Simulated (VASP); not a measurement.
Here is a VASP 6.6.1 calculation.

Contents of INCAR:

```
ALGO = Normal
EDIFF = 1E-7
ENCUT = 520
GGA = PS
ISIF = 2
ISMEAR = 0
LASPH = T
LCHARG = F
LREAL = F
LWAVE = F
NBANDS = 38
NELM = 80
PREC = Accurate
SIGMA = 0.15
```

File KPOINTS:

```
k-points
0
Gamma
  10 10 10
```

The input POSCAR:

```
SiNi
1.0
    4.4679770072      0.0000000000      0.0000000000
    0.0000000000      4.4679770072      0.0000000000
    0.0000000000      0.0000000000      4.8254151678
Si Ni
4 4
Direct
    0.8464645187      0.8464645187      0.8464645187
    0.6535354813      0.1535354813      0.3464645187
    0.3464645187      0.6535354813      0.1535354813
    0.1535354813      0.3464645187      0.6535354813
    0.1489904732      0.1489904732      0.1489904732
    0.3510095268      0.8510095268      0.6489904732
    0.6489904732      0.3510095268      0.8510095268
    0.8510095268      0.6489904732      0.3510095268
```

Potentials or basis: VASP PAW PBE potentials, release 64 (Si, Ni).

Run with:

```console
$ cat potpaw_PBE.64/Si/POTCAR potpaw_PBE.64/Ni/POTCAR > POTCAR
$ mpirun -np 1 vasp_std > vasp.out
```

Q: Estimate the pressure.

A: -11.8 GPa.

Q: Predict the largest force.

A: 0.185 eV/Å.

Stress tensor (GPa, compression positive):
```
-10.29   0.00   0.00
  0.00 -10.21   0.00
  0.00   0.00 -15.04
```

Caveat: the cell differs from its parent crystal (strain +0.000 along x and y, +0.080 along z); the cell stands under tension; the PAW data sets were made with another functional, which shifts forces and pressure a little. Spin polarisation is off, so any magnetic state and its effect on volume and gap are missing.

The PBEsol single point behind this (8 atoms in its input) took 13 min of wall time on one MPI rank of Intel Xeon (Emerald Rapids). The host was shared, so the time is rough.
